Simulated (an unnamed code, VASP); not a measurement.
# One calculation of CdSb2C, two programs

The input INCAR:

```
PREC = Accurate
ENCUT = 520
EDIFF = 1E-7
ISMEAR = -1
SIGMA = 0.02
LREAL = False
LASPH = True
NELM = 100
ALGO = Normal
ISIF = 2
LWAVE = False
LCHARG = False
GGA = PE
NBANDS = 36
```

Contents of KPOINTS:

```
regular mesh
0
Gamma
  6 6 6
```

The input POSCAR:

```
CdSb2C
1.0
   -3.0444077078      3.0444077078      5.1222655273
    3.0444077078     -3.0444077078      5.1222655273
    3.0444077078      3.0444077078     -5.1222655273
Cd Sb C
2 4 2
Direct
    0.0000000000      0.0000000000      0.0000000000
    0.7500000000      0.2500000000      0.5000000000
    0.3750000000      0.4513221463      0.5763221463
    0.2013221463      0.6250000000      0.0763221463
    0.8750000000      0.7986778537      0.4236778537
    0.5486778537      0.1250000000     -0.0763221463
    0.5000000000      0.5000000000      0.0000000000
    0.2500000000      0.7500000000      0.5000000000
```

Input for the unnamed code:

```yaml
crystal:
  lattice:
    - [-3.0444077078, 3.0444077078, 5.1222655273]
    - [3.0444077078, -3.0444077078, 5.1222655273]
    - [3.0444077078, 3.0444077078, -5.1222655273]
  atoms:
    - { symbol: Cd, position: [0.0, 0.0, 0.0] }
    - { symbol: Sb, position: [0.375, 0.4513221463, 0.5763221463] }
    - { symbol: Cd, position: [0.75, 0.25, 0.5] }
    - { symbol: Sb, position: [0.2013221463, 0.625, 0.0763221463] }
    - { symbol: C, position: [0.5, 0.5, 0.0] }
    - { symbol: Sb, position: [0.875, 0.7986778537, 0.4236778537] }
    - { symbol: C, position: [0.25, 0.75, 0.5] }
    - { symbol: Sb, position: [0.5486778537, 0.125, -0.0763221463] }
kpoints:
  mp_grid: { grid: [6, 6, 6] }
  band_path:
    path:
      - [[0.0, 0.0, 0.0], [-1.54822198687e-17, 1.54822198687e-17, 0.5], [0.25, 0.25, 0.25], [9.688243080117e-18, 0.5, -9.688243080117e-18], [0.0, 0.0, 0.0], [0.5, 0.5, -0.5], [0.3383123535663, 0.6616876464337, -0.3383123535663]]
      - [[-0.3383123535663, 0.3383123535663, 0.3383123535663], [0.0, 0.0, 0.0]]
      - [[-1.54822198687e-17, 1.54822198687e-17, 0.5], [-0.1766247071326, 0.1766247071326, 0.5]]
      - [[0.5, 0.5, -0.1766247071326], [0.5, 0.5, -0.5]]
    npoints: 10
hamiltonian:
  xc: pbe
scf:
  occupations: { method: fermi_dirac, width: 0.02 }
  n_extra_bands: 6
output:
  forces: true
  stress: true
  eigenvalues: true
```

Alike in both runs: task single point; functional PBE; k mesh 6 × 6 × 6; occupations fermi-dirac, width 0.02 eV; no spin polarisation.

|  | VASP | unnamed code |
| --- | --- | --- |
| version | VASP 6.6.1 | unnamed code |
| potentials or method | VASP PAW PBE potentials, release 64 (Cd, Sb, C) | plane waves, PAW |
| plane-wave cutoff (eV) | 520 | 420 |
| valence electrons in the cell | 52 | 108 |

|  | VASP | unnamed code | unnamed code less VASP |
| --- | --- | --- | --- |
| pressure (GPa) | 1.7 | 1.5 | -0.14 |
| rms of the force components (eV/Å) | 0.004 | 0.014 | +0.0095 |

With one functional, cell and mesh, what is left measures potentials, basis and numerics. VASP's potentials hold 52 valence electrons a cell and the unnamed code's 108, so a difference there can come from the potentials and not from the codes.

Neither program's run includes spin-orbit coupling.

Run times:

- unnamed code: 29 s of wall time on 2 threads of an AMD EPYC 7R13 (Zen 3), started by `dft run input.yaml --threads 2 --pin off --max-ram 20275MiB --backend cpu --events-out ev --progress --plain --runs-dir out`.

Each run was timed once on a host shared with other jobs, which can slow it. A run may also have computed things that aren't shown. The unnamed code was a development build. These times show the scale of the cost.
